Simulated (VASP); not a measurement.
# SiC: single point with HSE06

Crystal: SiC.

```
Si C
1.0
     0.00000    2.17805    2.17805
     2.17805    0.00000    2.17805
     2.17805    2.17805    0.00000
Si C
1 1
Direct
  0.00000 0.00000 0.00000
  0.25000 0.25000 0.25000
```

```json
{
  "Program": "VASP 6.6.1",
  "Task": "single point",
  "Functional": "HSE06",
  "Potentials or basis": "VASP PAW PBE potentials, release 64 (Si, C)",
  "Cutoff": "520 eV",
  "k mesh": "6 × 6 × 6",
  "Occupations": "gaussian, width 0.01 eV",
  "Spin": "no spin polarisation"
}
```

| Property | Result |
| --- | --- |
| Pressure | -1.5 GPa |
| Band gap on the k mesh | 2.23 eV (least direct gap 5.73 eV) |

Levels at points of the mesh, in eV from the valence-band top:
```
           k point  band 2  band 3  band 4  band 5  band 6  band 7
(0.00, 0.00, 0.00)    0.00    0.00    0.00    7.55    8.59    8.59
(0.50, 0.00, 0.00)   -9.36   -1.16   -1.16    6.65    8.48    8.48
(0.50, 0.50, 0.00)   -8.54   -3.50   -3.50    2.23    5.38   15.95
```

Wall time 9.6 min on 1 thread of Intel(R) Xeon(R) Platinum 8375C CPU @ 2.90GHz (Ice Lake), with other jobs on the host, peak memory 0.24 GiB.

Caveat: the PAW data sets were made with another functional, which shifts forces and pressure a little. A k mesh can miss the band edges.
